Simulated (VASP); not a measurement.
Here is a VASP 6.6.1 calculation.

INCAR

```
PREC = Accurate
ENCUT = 500
EDIFF = 1E-7
ISMEAR = 0
SIGMA = 0.1
LREAL = F
LASPH = T
NELM = 120
ALGO = Normal
ISIF = 3
LWAVE = F
LCHARG = F
GGA = PE
IBRION = 2
NSW = 100
EDIFFG = -0.01
GGA_COMPAT = F
NELMIN = 4
```

File KPOINTS:

```
Automatic mesh
0
Gamma
  10 10 14
```

The input POSCAR:

```
TiPdSe2
1.0
    4.4950674436      0.0000000000      0.0000000000
    0.0000000000      4.4950674436      0.0000000000
    0.0000000000      0.0000000000      3.3298022011
Ti Pd Se
1 1 2
Direct
    0.5000000000      0.5000000000      0.0000000000
    0.0000000000      0.0000000000      0.0000000000
    0.0000000000      0.5000000000      0.5000000000
    0.5000000000      0.0000000000      0.5000000000
```

Potentials or basis: VASP PAW PBE potentials, release 64 (Ti_sv, Pd, Se).

Launch:

```console
$ cat potpaw_PBE.64/Ti_sv/POTCAR potpaw_PBE.64/Pd/POTCAR potpaw_PBE.64/Se/POTCAR > POTCAR
$ mpirun -np 1 vasp_std > vasp.out
```

Problem. Predict the relaxed volume.

Solution. 16.80 Å³/atom.

Problem. Estimate the relaxed cell.

Solution. a = 4.480 Å, b = 4.480 Å, c = 3.349 Å, α = 90.00°, β = 90.00°, γ = 90.00°.

Problem. Predict the space group after relaxing (to 0.1 Å).

Solution. P4/mmm (No. 123).

Problem. What does it give for the band gap on the k mesh?

Solution. Zero (bands 17 and 18 overlap by 2.12 eV).

The path:
| step | energy change (eV) | largest force (eV/Å) | pressure (GPa) | volume (Å³) |
| --- | --- | --- | --- | --- |
| 1 | 0.0000 | 0.0000 | -0.11 | 67.28 |
| 2 | -0.0014 | 0.0000 | 0.08 | 67.17 |
| 3 | -0.0015 | 0.0000 | 0.15 | 67.13 |
| 4 | -0.0016 | 0.0000 | -0.12 | 67.29 |
| 5 | -0.0016 | 0.0000 | 0.00 | 67.21 |

Timing: the PBE cell relaxation behind this (4 atoms in its input) took 14 min (wall time) on one MPI rank of virtual AMD Turin. The host was shared with other jobs, which can slow a run.
